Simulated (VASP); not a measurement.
The system is Na2S.

```
S Na
1.0
     0.00000    3.27350    3.27350
     3.27350    0.00000    3.27350
     3.27350    3.27350    0.00000
S Na
1 2
Cartesian
  0.0000 0.0000 0.0000
  4.9102 4.9102 4.9102
  1.6367 1.6367 1.6367
```

Base run:

* Program: VASP 6.6.1
* Functional: LDA
* Potentials or basis: VASP PAW LDA potentials, release 64 (S, Na_pv)
* Cutoff: 500 eV
* k mesh: 7 × 7 × 7
* Occupations: fermi-dirac, width 0.05 eV
* Spin: no spin polarisation

Its results: band gap on the k mesh 2.24 eV; pressure -2.2 GPa.

**Question.** The run is repeated on the same cell with these changes: functional from LDA to PBEsol; potentials or basis from VASP PAW LDA potentials, release 64 (S, Na_pv) to VASP PAW PBE potentials, release 64 (S, Na_pv). What comes out?

**Answer.** Band gap on the k mesh 2.36 eV; pressure -0.5 GPa.

Caveats: the PAW data sets were made with another functional, which shifts forces and pressure a little (at least some runs).

Wall times with 3 atoms in the input: PBEsol single point, 16 s on one MPI rank of Intel Xeon 6975P-C (Granite Rapids); LDA single point, 17 s on one MPI rank of Intel Xeon Platinum 8375C (Ice Lake). Each time covers all that its run computed. The hosts were shared with other jobs.
